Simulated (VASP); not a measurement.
# As (I4_1/amd) in VASP: relaxation of cell and atoms with LDA

Aim: the relaxation of cell and atoms of As with LDA.

Everything below comes from runs of VASP 6.6.1. Logs are shortened: lines on timing, memory, paths and dates and some standing lists are left out, and cuts for length are marked.

## Step 1: The cell of the first run

It takes space group I4_1/amd (No. 141, tetragonal). Conventional cell: a = 5.202 Å, b = 5.202 Å, c = 2.840 Å, α = 90.00°, β = 90.00°, γ = 90.00°. Within 3.6 Å of As (site symmetry -4m2) lie 10 As at 2.70 to 3.36 Å.

## Step 2: Relaxation of cell and atoms, LDA

File INCAR:

```
SYSTEM = As
PREC = Accurate
ENCUT = 500
EDIFF = 1E-7
ISMEAR = -1
SIGMA = 0.1
LREAL = .False.
LASPH = .True.
NELM = 120
ALGO = Normal
ISIF = 3
LWAVE = .False.
LCHARG = .False.
IBRION = 2
NSW = 80
EDIFFG = -0.01
ISYM = 0
GGA_COMPAT = .False.
NELMIN = 4
```

File KPOINTS:

```
Automatic mesh
0
Gamma
  13 13 9
  0 0 0
```

File POSCAR:

```
As
1.0
   -2.6010372120      2.6010372120      1.4201663178
    2.6010372120     -2.6010372120      1.4201663178
    2.6010372120      2.6010372120     -1.4201663178
As
2
Direct
    0.0000000000      0.0000000000      0.0000000000
    0.7500000000      0.2500000000      0.5000000000
```

Potentials or basis: VASP PAW LDA potentials, release 64 (As).

On the command line:

```
$ cat potpaw_LDA.64/As/POTCAR > POTCAR
$ mpirun -np 1 vasp_std > vasp.out
```

OUTCAR:

```text
SYSTEM = As
   PREC = Accurate
   ENCUT = 500
   EDIFF = 1E-7
   ISMEAR = -1
   LREAL = .False.
   LASPH = .True.
   NELM = 120
   ISIF = 3
   IBRION = 2
   NSW = 80
   EDIFFG = -0.01
   ISYM = 0
   NELMIN = 4

 ion  position               nearest neighbor table
   1  0.000  0.000  0.000-   2 2.70   2 2.70   2 2.70   2 2.70
   2  0.750  0.250  0.500-   1 2.70   1 2.70   1 2.70   1 2.70

IMPORTANT INFORMATION: All symmetrisations will be switched off!
NOSYMM: (Re-)initialisation of all symmetry stuff for point group C_1.

----------------------------------------------------------------------------------------

                                     Primitive cell

  volume of cell :      38.4319

  direct lattice vectors                    reciprocal lattice vectors
    -2.601037212  2.601037212  1.420166318     0.000000000  0.192231006  0.352071440
     2.601037212 -2.601037212  1.420166318     0.192231006  0.000000000  0.352071440
     2.601037212  2.601037212 -1.420166318     0.192231006  0.192231006  0.000000000

  length of vectors
     3.943052311  3.943052311  3.943052311     0.401132220  0.401132220  0.271855696

  position of ions in fractional coordinates (direct lattice)
     0.000000000  0.000000000  0.000000000
     0.750000000  0.250000000  0.500000000

  ion indices of the primitive-cell ions
   primitive index   ion index
                 1           1
                 2           2

----------------------------------------------------------------------------------------

 KPOINTS: Automatic mesh

Automatic generation of k-mesh.
 Grid dimensions read from file:
 generate k-points for:   13   13    9

 Generating k-lattice:

  Cartesian coordinates                     Fractional coordinates (reciprocal lattice)
     0.000000000  0.014787000  0.027082418     0.076923077  0.000000000  0.000000000
     0.014787000  0.000000000  0.027082418     0.000000000  0.076923077  0.000000000
     0.021359001  0.021359001  0.000000000     0.000000000  0.000000000  0.111111111

  Length of vectors
     0.030856325  0.030856325  0.030206188

  Shift w.r.t. Gamma in fractional coordinates (k-lattice)
     0.000000000  0.000000000  0.000000000

 -----------------------------------------------------------------------------
|                                                                             |
|           W    W    AA    RRRRR   N    N  II  N    N   GGGG   !!!           |
|           W    W   A  A   R    R  NN   N  II  NN   N  G    G  !!!           |
|           W    W  A    A  R    R  N N  N  II  N N  N  G       !!!           |
[... 88 lines left out ...]
  volume/ion in A,a.u.               =      19.22       129.68
  Fermi-wavevector in a.u.,A,eV,Ry     =   1.045147  1.975041 14.862083  1.092332
  Thomas-Fermi vector in A             =   2.179930
   LORBIT       =      0    0 simple, 1 ext, 2 COOP (PROOUT), +10 PAW based schemes
   GGA     = CA    functional components
   LHFCALC =     F    Hartree Fock is set to
   AEXX    =    0.0000 exact exchange contribution
   IVDW    =     0    specifies the selected vdW correction
   LEPSILON=     F    determine dielectric tensor
   LRPA    =     F    only Hartree local field effects (RPA)
 conjugate gradient relaxation of ions
 non-spin polarized calculation
  energy-cutoff  :      500.00
  volume of cell :       38.43
 maximum number of plane-waves:       987
 NGX is ok and might be reduce to    30

--------------------------------------- Ionic step        1  -------------------------------------------

 number of electron      10.0000000 magnetization

 number of electron       9.9999999 magnetization

 Free energy of the ion-electron system (eV)
  ---------------------------------------------------
  ext. energy  EPLUGINS =         0.00000000
  ---------------------------------------------------
  free energy    TOTEN  =       -10.39402242 eV

  energy without entropy =      -10.36286633  energy(sigma->0) =      -10.37844438

------------------------ aborting loop because EDIFF is reached ----------------------------------------

  FORCE on cell =-STRESS in cart. coord.  units (eV):
  Direction    XX          YY          ZZ          XY          YZ          ZX
  --------------------------------------------------------------------------------------
  -------------------------------------------------------------------------------------
  Total        0.0730948      0.0730948     -0.3566014      0.0191724     -0.0149592     -0.0149594
  in kB        3.0472264      3.0472250    -14.8662472      0.7992723     -0.6236302     -0.6236371
  external PRESSURE =      -2.9239319 kB  Pullay stress =       0.0000000 kB
[... 239 lines left out ...]
--------------------------------------- Ionic step        8  -------------------------------------------

 number of electron       9.9999999 magnetization

 Free energy of the ion-electron system (eV)
  ---------------------------------------------------
  ext. energy  EPLUGINS =         0.00000000
  ---------------------------------------------------
  free energy    TOTEN  =       -10.40093298 eV

  energy without entropy =      -10.37122688  energy(sigma->0) =      -10.38607993

 E-fermi :   6.4741     XC(G=0): -10.7757

 val. band max:        6.4710276676   @ k =  -0.4615   0.0000   0.1111
 cond. band min:       6.4743110038   @ k =   0.4615  -0.3077   0.3333
 fundamental gap:      0.0032833362
 Fermi energy:         6.4740902447

 k-point     1 :       0.0000    0.0000    0.0000
  band No.  band energies     occupation
      1      -8.8164      2.00000
      2      -1.9673      2.00000
      3       2.1858      2.00000
      4       2.2271      2.00000
      5       8.8861      0.00000
      6      10.6170      0.00000
      7      10.6338      0.00000
      8      12.0775      0.00000
      9      12.2289      0.00000
[... 265 lines left out ...]
 k-point    24 :       0.2308    0.1538    0.0000
  band No.  band energies     occupation
      1      -5.7933      2.00000
      2      -1.2180      2.00000
      3       2.3883      2.00000
      4       3.0805      2.00000
      5       4.4420      2.00000
      6       5.3426      1.99998
      7       8.7416      0.00000
      8       8.9964      0.00000
      9      12.6221      0.00000

 [... further k-points ...]

------------------------ aborting loop because EDIFF is reached ----------------------------------------

  FORCE on cell =-STRESS in cart. coord.  units (eV):
  Direction    XX          YY          ZZ          XY          YZ          ZX
  --------------------------------------------------------------------------------------
  -------------------------------------------------------------------------------------
  Total       -0.0107801     -0.0107799     -0.0035108     -0.0125788     -0.0036931     -0.0036931
  in kB       -0.4508482     -0.4508374     -0.1468274     -0.5260717     -0.1544543     -0.1544523
  external PRESSURE =      -0.3495043 kB  Pullay stress =       0.0000000 kB
[... 17 lines left out ...]
  FREE ENERGIE OF THE ION-ELECTRON SYSTEM (eV)
  ---------------------------------------------------
  free  energy   TOTEN  =       -10.4009329809 eV

  energy  without entropy=      -10.3712268785  energy(sigma->0) =      -10.38607993

 reached required accuracy - stopping structural energy minimisation
```

OSZICAR:

```text
N       E                     dE             d eps       ncg     rms          rms(c)
DAV:   1     0.209174235617E+02    0.20917E+02   -0.43642E+03 13698   0.916E+02
DAV:   2    -0.948199669277E+01   -0.30399E+02   -0.29454E+02 21884   0.118E+02
[... 56 lines left out ...]
   7 F= -.10400890E+02 E0= -.10385845E+02  d E =-.145959E-03
       N       E                     dE             d eps       ncg     rms          rms(c)
DAV:   1    -0.104011015902E+02   -0.21116E-03   -0.14267E-02 14147   0.720E-01    0.625E-02
DAV:   2    -0.104009950621E+02    0.10653E-03   -0.43292E-04 14452   0.154E-01    0.346E-02
DAV:   3    -0.104009327856E+02    0.62276E-04   -0.15861E-04 15425   0.747E-02    0.370E-03
DAV:   4    -0.104009330616E+02   -0.27608E-06   -0.53720E-06 14544   0.173E-02    0.295E-03
DAV:   5    -0.104009329809E+02    0.80781E-07   -0.86887E-08  8446   0.205E-03
   8 F= -.10400933E+02 E0= -.10386080E+02  d E =-.188604E-03
```

CONTCAR:

```text
As
   1.00000000000000
    -2.6426517614052556    2.6378603550542823    1.3701344328551517
     2.6378603285411111   -2.6426517318788423    1.3701343189375956
     2.6499089851605278    2.6499089554196957   -1.3789006815736700
  As
     2
Direct
     0.0001652561458576    0.9998347428205310    0.9999999976649863
     0.7498347438541424    0.2501652571794690    0.5000000023350137

  0.00000000E+00  0.00000000E+00  0.00000000E+00
  0.00000000E+00  0.00000000E+00  0.00000000E+00
```

It took 21 min on 1 thread of Oxide Virtual Turin-like, shared host; peak memory 0.32 GiB.

What came out:

```
Free energy                           : -10.4009 eV
Relaxed volume                        : 19.15 Å³/atom
Relaxed cell                          : a = 3.977 Å, b = 3.977 Å, c = 3.993 Å, α = 96.88°, β = 96.88°, γ = 139.70°
Space group after relaxing (to 0.1 Å) : I4_1/amd (No. 141)
Energy gained by relaxing             : 3.5 meV/atom
Ionic steps                           : 8
Pressure after relaxing               : 0.0 GPa
Largest force after relaxing          : 0.004 eV/Å
Band gap on the k mesh                : zero (bands 5 and 6 overlap by 7.32 eV)
```

Forces in eV/Å, atoms in the order of the input:
```
As  -0.003  0.003  0.000
As   0.003 -0.003  0.000
```

Stress tensor (GPa, compression positive):
```
-0.05 -0.05 -0.02
-0.05 -0.05 -0.02
-0.02 -0.02 -0.01
```

Step by step:
| step | energy change (eV) | largest force (eV/Å) | pressure (GPa) | volume (Å³) |
| --- | --- | --- | --- | --- |
| 1 | 0.0000 | 0.0023 | -0.29 | 38.43 |
| 2 | -0.0027 | 0.0040 | 0.14 | 38.24 |
| 3 | -0.0044 | 0.0054 | 0.89 | 37.93 |
| 4 | -0.0061 | 0.0051 | 0.36 | 38.14 |
| 5 | -0.0067 | 0.0053 | -0.33 | 38.43 |
| 6 | -0.0067 | 0.0053 | -0.23 | 38.38 |
| 7 | -0.0069 | 0.0048 | -0.13 | 38.34 |
| 8 | -0.0069 | 0.0041 | -0.03 | 38.31 |

Final structure:
```yaml
crystal:
  lattice:
    - [-2.64265, 2.63786, 1.37013]
    - [2.63786, -2.64265, 1.37013]
    - [2.64991, 2.64991, -1.37890]
  atoms:
    - { symbol: As, position: [0.00017, 0.99983, 0.00000] }
    - { symbol: As, position: [0.74983, 0.25017, 0.50000] }
```
